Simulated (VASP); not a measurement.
A run of VASP 6.6.1:

Contents of INCAR:

```
PREC = Accurate
ENCUT = 500
EDIFF = 1E-6
ISMEAR = 1
SIGMA = 0.1
LREAL = F
LASPH = T
NELM = 120
ALGO = Normal
ISIF = 2
LWAVE = F
LCHARG = F
GGA = PS
NBANDS = 29
GGA_COMPAT = F
```

The input KPOINTS:

```
Automatic mesh
0
Gamma
  4 4 4
```

POSCAR

```
Cs3Bi
1.0
    0.0000000000      4.7735969655      4.7735969655
    4.7735969655      0.0000000000      4.7735969655
    4.7735969655      4.7735969655      0.0000000000
Cs Bi
3 1
Direct
    0.2500000000      0.2500000000      0.2500000000
    0.7500000000      0.7500000000      0.7500000000
    0.5000000000      0.5000000000      0.5000000000
    0.0000000000      0.0000000000      0.0000000000
```

Potentials or basis: VASP PAW PBE potentials, release 64 (Cs_sv, Bi_d).

Launch:

```console
$ cat potpaw_PBE.64/Cs_sv/POTCAR potpaw_PBE.64/Bi_d/POTCAR > POTCAR
$ mpirun -np 1 vasp_std > vasp.out
```

Hardware: 1 thread of Intel Xeon 8481C (shared host).

**Question.** How long does it take, and how much memory?

**Answer.** Run time: 75 s on 1 thread of Intel Xeon 8481C (shared host), peak memory 0.35 GiB. Counts: scf iterations 15, k points 8.
